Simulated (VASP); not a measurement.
Input of a VASP 6.6.1 run:

INCAR

```
SYSTEM = Sr
ALGO = Normal ; EDIFF = 1E-7
EDIFFG = -0.005 ; ENCUT = 600
GGA = PS ; IBRION = 2
ISIF = 3 ; ISMEAR = -1
LASPH = .True. ; LCHARG = .False.
LREAL = .False. ; LWAVE = .False.
NELM = 100 ; NSW = 32
PREC = Accurate ; PSTRESS = 2.8000000000000003
SIGMA = 0.05
```

KPOINTS

```
k-points
0
Gamma
  12 12 12
  0 0 0
```

Contents of POSCAR:

```
Sr
1.0
   -2.3186753838      2.3186753838      2.3186753838
    2.3186753838     -2.3186753838      2.3186753838
    2.3186753838      2.3186753838     -2.3186753838
Sr
1
Direct
    0.0000000000      0.0000000000      0.0000000000
```

Potentials or basis: VASP PAW PBE potentials, release 64 (Sr_sv).

The run is started by

```console
$ cat potpaw_PBE.64/Sr_sv/POTCAR > POTCAR
$ mpirun -np 1 vasp_std > vasp.out
```

Task: What does it give for the relaxed cell?

Result: a = 4.017 Å, b = 4.017 Å, c = 4.017 Å, α = 109.47°, β = 109.47°, γ = 109.47°.

Task: Predict the space group after relaxing (to 0.1 Å).

Result: Im-3m (No. 229).

Final structure:
```
Sr
1.0
    -2.31934    2.31934    2.31934
     2.31934   -2.31934    2.31934
     2.31934    2.31934   -2.31934
Sr
1
Direct
  0.00000 0.00000 0.00000
```

Cost: the PBEsol cell relaxation behind this took 57 s of wall time on one MPI rank of virtual AMD Turin. The host was shared, so the time is rough.
